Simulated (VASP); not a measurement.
The system is Mg2Ga2O3.

```
Mg Ga O
1.0
     3.38121   -4.17504    0.00000
     3.38121    4.17504    0.00000
     0.00000    0.00000    3.79063
Mg Ga O
2 2 3
Direct
  0.86406 0.13594 0.00000
  0.13594 0.86406 0.00000
  0.50000 0.50000 0.50000
  0.50000 0.50000 0.00000
  0.00000 0.50000 0.00000
  0.50000 0.00000 0.00000
  0.00000 0.00000 0.50000
```

The cell was generated, and may not be a known phase.

```yaml
Program: VASP 6.6.1
Task: relaxation of cell and atoms
Functional: PBE
Potentials_or_basis: VASP PAW PBE potentials, release 64 (Mg, Ga_d, O)
Cutoff: 600 eV
k_mesh: 2 × 2 × 3
Occupations: gaussian, width 0.15 eV
Spin: no spin polarisation
```

At the start: pressure 15.4 GPa; volume 15.29 Å³/atom.

How do energy, volume and symmetry change on relaxing?

Over 9 steps the energy falls by 388.3 meV/atom and the volume is 17.76 Å³/atom (+16.2 %); space group Cmmm (No. 65, to 0.1 Å) before and after.

The path:
| step | energy change (eV) | largest force (eV/Å) | pressure (GPa) | volume (Å³) |
| --- | --- | --- | --- | --- |
| 1 | 0.0000 | 2.4798 | 15.44 | 107.02 |
| 2 | -2.4542 | 0.1034 | -2.38 | 129.22 |
| 3 | -2.6268 | 0.7166 | -0.97 | 122.92 |
| 4 | -2.6298 | 0.6571 | -1.20 | 123.54 |
| 5 | -2.6848 | 0.3913 | 1.16 | 121.78 |
| 6 | -2.6865 | 0.2391 | 0.79 | 122.03 |
| 7 | -2.7074 | 0.1719 | 0.36 | 123.09 |
| 8 | -2.7138 | 0.1042 | -0.01 | 124.09 |
| 9 | -2.7180 | 0.0465 | -0.13 | 124.34 |

Final structure:
```
Mg Ga O
1.0
     3.18839   -4.43482    0.00000
     3.18839    4.43482    0.00000
     0.00000    0.00000    4.39660
Mg Ga O
2 2 3
Cartesian
  3.1884 -3.1206 0.0000
  3.1884 3.1206 0.0000
  3.1884 0.0000 2.1983
  3.1884 0.0000 0.0000
  1.5942 2.2174 0.0000
  4.7826 2.2174 0.0000
  3.1884 4.4348 2.1983
```

Caveat: the k points lie up to 0.61 Å⁻¹ apart in the final cell; the volume moved by over 15 % at a fixed basis, so the end points are rough; the relaxation stopped at a loose force limit of 0.08 eV/Å, so its end isn't a converged minimum.

Cost: the PBE cell relaxation behind this (7 atoms in its input) took 7.6 min (wall time) on one MPI rank of Intel Xeon 8481C. Command: `mpirun -np 1 vasp_std > vasp.out`. The host was shared, so the time is rough.
